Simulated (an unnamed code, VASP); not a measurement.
# One calculation of CO2, two programs

The input INCAR:

```
ALGO     = Normal         # electronic algorithm
EDIFF    = 1E-7           # SCF threshold, eV
ENCUT    = 520            # plane-wave cutoff, eV
GGA      = PE             # functional
ISIF     = 2              # what is computed and relaxed
ISMEAR   = 0              # smearing method
LASPH    = True           # aspherical terms in the spheres
LCHARG   = False          # write CHGCAR
LREAL    = False          # projectors in reciprocal space
LWAVE    = False          # write WAVECAR
NBANDS   = 25             # bands
NELM     = 100            # most SCF steps
PREC     = Accurate       # precision mode
SIGMA    = 0.02           # smearing width, eV
```

KPOINTS

```
k-points
0
Gamma
  6 6 4
```

POSCAR

```
CO2
1.0
    2.5776312327     -2.3238499882     -0.0051806105
    2.5776312327      2.3238499882      0.0051806105
    0.0000000000      0.0142941696      6.2290960819
C O
2 4
Direct
    0.0102753291     -0.0102753291      0.0109982271
    0.4791007123      0.5208992877      0.4855585698
    0.7853304622      0.2146695378      0.8845940419
    0.1906278138      0.8093721862      0.1189473541
    0.7166906774      0.2833093226      0.3898615499
    0.3179750051      0.6820249949      0.6100402572
```

Input for the unnamed code:

```yaml
crystal:
  lattice:
    - [2.5776312327, -2.3238499882, -0.0051806105]
    - [2.5776312327, 2.3238499882, 0.0051806105]
    - [0.0, 0.0142941696, 6.2290960819]
  atoms:
    - { symbol: C, position: [0.0102753291, -0.0102753291, 0.0109982271] }
    - { symbol: C, position: [0.4791007123, 0.5208992877, 0.4855585698] }
    - { symbol: O, position: [0.7853304622, 0.2146695378, 0.8845940419] }
    - { symbol: O, position: [0.1906278138, 0.8093721862, 0.1189473541] }
    - { symbol: O, position: [0.7166906774, 0.2833093226, 0.3898615499] }
    - { symbol: O, position: [0.3179750051, 0.6820249949, 0.6100402572] }
basis:
  ecutwfc: 420
kpoints:
  mp_grid: { grid: [6, 6, 4] }
hamiltonian:
  xc: pbe
scf:
  occupations: { method: gaussian, width: 0.02 }
output:
  forces: true
  stress: true
  eigenvalues: true
```

Alike in both runs: task single point; functional PBE; k mesh 6 × 6 × 4; occupations gaussian, width 0.02 eV; no spin polarisation.

|  | VASP | unnamed code |
| --- | --- | --- |
| version | VASP 6.6.1 | unnamed code |
| potentials or method | VASP PAW PBE potentials, release 64 (C, O) | scalar-relativistic, plane waves, PAW |
| plane-wave cutoff (eV) | 520 | 420 |
| valence electrons in the cell | 32 | 32 |

VASP gave:

| Item | Value |
| --- | --- |
| gap on the k mesh at the Fermi level (eV) | 5.62 |
| least direct gap on the mesh (eV) | 5.86 |
| pressure (GPa) | 11.6 |
| traceless stress, the component that is largest in VASP (GPa) | -8.19 |
| rms of the force components (eV/Å) | 7.688 |

Task: Estimate the unnamed code's values.

Result: gap on the k mesh at the Fermi level (eV): 5.64; least direct gap on the mesh (eV): 5.89; pressure (GPa): 9.3; traceless stress, the component that is largest in VASP (GPa): -5.60; rms of the force components (eV/Å): 7.138.

Atom by atom the forces differ by 0.637 eV/Å (rms over components). The functional is the same, so the differences come from potentials, cutoffs and numerics.

Noted on VASP's run: the standard files for N, O and F lose accuracy on very short bonds.
